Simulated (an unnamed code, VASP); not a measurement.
Two plane-wave programs on Mn

```
Mn
1.0
     0.00000    2.58341    2.58341
     2.58341    0.00000    2.58341
     2.58341    2.58341    0.00000
Mn
2
Direct
  0.12500 0.12500 0.12500
  0.87500 0.87500 0.87500
```

Alike in both runs: task single point; functional PBEsol; k mesh 12 × 12 × 12; occupations fermi-dirac, width 0.05 eV; collinear spin.

```csv
,VASP,unnamed code
version,VASP 6.6.1,unnamed code
potentials or method,"VASP PAW PBE potentials, release 64 (Mn_pv)","plane waves (420 eV) with PAW, scalar-relativistic"
plane-wave cutoff (eV),520,420
valence electrons in the cell,26,30
```

|  | VASP | unnamed code | unnamed code less VASP |
| --- | --- | --- | --- |
| pressure (GPa) | -6.1 | -6.5 | -0.32 |
| net moment per atom (μB) | 0.00 | 0.00 | 0.000 |
| size of the moment on the site where the two differ most (μB) | 2.30 | 2.12 | -0.172 |

VASP's potentials were made for PBE, not for PBEsol, and the unnamed code warns of the same on its side. Site moments also hang on the region over which each program counts them. VASP's potentials hold 26 valence electrons a cell and the unnamed code's 30, so a difference there can come from the potentials and not from the codes.
